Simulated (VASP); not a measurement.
Runs of VASP 6.6.1 on MgSe. The structure is that of space group F-43m (No. 216), or close to it. The cells are those of the table. 

```csv
cell,k mesh,smearing,gap on the mesh (eV),pressure (GPa)
"a = 4.247, b = 4.247, c = 4.205 Å, angles 60.3, 60.3, 59.3°, 2 atoms",4 × 4 × 4,gaussian 0.01 eV,2.53,0.2
"a = 4.226, b = 4.226, c = 4.205 Å, angles 60.2, 60.2, 59.7°, 2 atoms",4 × 4 × 4,gaussian 0.01 eV,2.58,0.7
"a = 4.163, b = 4.163, c = 4.205 Å, angles 59.7, 59.7, 60.7°, 2 atoms",4 × 4 × 4,gaussian 0.01 eV,2.68,2.2
"a = 4.269, b = 4.269, c = 4.205 Å, angles 60.5, 60.5, 59.0°, 2 atoms",4 × 4 × 4,gaussian 0.01 eV,2.47,-0.2
"a = 4.184, b = 4.184, c = 4.205 Å, angles 59.8, 59.8, 60.3°, 2 atoms",4 × 4 × 4,gaussian 0.01 eV,2.66,1.7
"a = 4.163, b = 4.163, c = 4.205 Å, angles 59.7, 59.7, 60.7°, 2 atoms",8 × 8 × 8,fermi-dirac 0.02 eV,(a),2.1
"a = 4.290, b = 4.290, c = 4.205 Å, angles 60.7, 60.7, 58.7°, 2 atoms",4 × 4 × 4,gaussian 0.01 eV,(b),-0.6
"a = 4.184, b = 4.184, c = 4.205 Å, angles 59.8, 59.8, 60.3°, 2 atoms",8 × 8 × 8,fermi-dirac 0.02 eV,2.66,1.6
```

Alike in all rows: task single point; level PBE; potentials or basis VASP PAW PBE potentials, release 64 (Mg, Se); no spin polarisation; cutoff (eV) 600.

Q: Fill in the values left out.

A: (a) 2.69; (b) 2.42.

Caveats: some runs use coarse meshes.

A k mesh can miss the band edges, and the runs leave out spin-orbit coupling on Se.

Timing: 8 timed runs behind this (PBE single point; inputs of 2 atoms) took 7.2 to 25 s of wall time each (median 8.1 s), on one MPI rank of AMD EPYC 9R45 (Zen 5). Launch command: `mpirun -np 1 vasp_std > vasp.out`. The hosts were shared, so the times are rough.
